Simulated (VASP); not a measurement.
Write the native input for VASP 6.6.1 that does the following.

| Property | Result |
| --- | --- |
| Task | single point |
| Functional | PBE |
| Potentials or basis | VASP PAW PBE potentials, release 64 (Ca_sv, F) |
| Cutoff | 600 eV |
| k mesh | 10 × 10 × 10 |
| Occupations | gaussian, width 0.05 eV |
| Spin | no spin polarisation |
| Dipole correction | no |
| Further INCAR settings | ALGO = Normal; EDIFF = 1e-06; NBANDS = 19 |

The structure of CaF2 lies in POSCAR:

```
CaF2
1.0
    0.0000000000      2.9670845359      2.3143259380
    2.9670845359      0.0000000000      2.3143259380
    2.9670845359      2.9670845359      0.0000000000
Ca F
1 2
Direct
    0.0000000000      0.0000000000      0.0000000000
    0.2500000000      0.2500000000      0.2500000000
    0.7500000000      0.7500000000      0.7500000000
```

This cell differs from its parent crystal: ratio of the length along z to the lengths across it x 0.78, volume and fractional coordinates fixed.

These files were run (other wordings do the same):

INCAR

```
  ALGO = Normal
  EDIFF = 1E-6
  ENCUT = 600
  GGA = PE
  GGA_COMPAT = F
  ISIF = 2
  ISMEAR = 0
  LASPH = T
  LCHARG = F
  LREAL = F
  LWAVE = F
  NBANDS = 19
  NELM = 120
  PREC = Accurate
  SIGMA = 0.05
```

KPOINTS

```
k-points
0
Gamma
  10 10 10
```

Potentials or basis: VASP PAW PBE potentials, release 64 (Ca_sv, F).

Command:

```sh
$ cat potpaw_PBE.64/Ca_sv/POTCAR potpaw_PBE.64/F/POTCAR > POTCAR
$ mpirun -np 1 vasp_std > vasp.out
```

Results of the run:

```json
{
 "Pressure": "3.4 GPa",
 "Band gap on the k mesh": "5.09 eV (least direct gap 5.19 eV)"
}
```

Caveat: the cell stands under pressure.

It took 2.8 min on 1 thread of Intel Xeon 8259CL (shared host), peak memory 0.24 GiB.
